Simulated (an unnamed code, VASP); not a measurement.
# Ce: VASP beside the unnamed code

Contents of INCAR:

```
  ALGO = Normal
  EDIFF = 1E-6
  ENCUT = 500
  GGA_COMPAT = F
  ISIF = 2
  ISMEAR = -1
  LASPH = T
  LCHARG = T
  LELF = T
  LMAXMIX = 6
  LREAL = F
  LVHAR = T
  LWAVE = F
  NBANDS = 12
  NELM = 200
  PREC = Accurate
  SIGMA = 0.1
```

The input KPOINTS:

```
k-points
0
Gamma
  16 16 16
```

The input POSCAR:

```
Ce
1.0
    0.0000000000      2.2649297842      2.2649297842
    2.2649297842      0.0000000000      2.2649297842
    2.2649297842      2.2649297842      0.0000000000
Ce
1
Direct
    0.0000000000      0.0000000000      0.0000000000
```

Input for the unnamed code:

```yaml
crystal:
  lattice:
    - [0.0, 2.2649297842, 2.2649297842]
    - [2.2649297842, 0.0, 2.2649297842]
    - [2.2649297842, 2.2649297842, 0.0]
  atoms:
    - { symbol: Ce, position: [0.0, 0.0, 0.0] }
hamiltonian:
  xc: lda
  pseudopotentials:
    kind: paw
    paw:
      Ce: "pseudopotentials/Ce.paw"
basis:
  ecutwfc: 420
  fft_grid_basis: typed
kpoints:
  mp_grid: { grid: [16, 16, 16], shift: [0, 0, 0] }
magnetization:
  spin_polarized: false
scf:
  occupations: { method: fermi_dirac, width: 0.1 }
  lower_state_search: "off"
output:
  stress: true
  write_density: true
  write_potential: true
  elf: true
  volumetric_format: npy
```

Alike in both runs: task single point; functional LDA; k mesh 16 × 16 × 16; occupations fermi-dirac, width 0.1 eV; no spin polarisation.

```csv
,VASP,unnamed code
version,VASP 6.6.1,unnamed code
potentials or method,"VASP PAW LDA potentials, release 64 (Ce)","plane waves (420 eV) with PAW, scalar-relativistic"
plane-wave cutoff (eV),500,420
valence electrons in the cell,12,12
```

|  | VASP | unnamed code | unnamed code less VASP |
| --- | --- | --- | --- |
| pressure (GPa) | -0.8 | -0.1 | +0.68 |

The unnamed code warns that its potentials were made for another functional, while VASP's fit it. LDA's correlation is that of Perdew and Zunger in VASP and of Perdew and Wang (1992) in the unnamed code.

Neither program's run includes spin-orbit coupling.

Cost of the runs:

- unnamed code: 2.2 s of wall time on 2 threads of an Arm Neoverse V1, started by `dft run input.yaml --threads 2 --pin off --max-ram 5120MiB --backend cpu --events-out ev --progress --plain --runs-dir out`.

Each time is that of a single run on a host shared with other jobs, which can slow it. A time includes anything else that the run computed. The unnamed code was a development build.
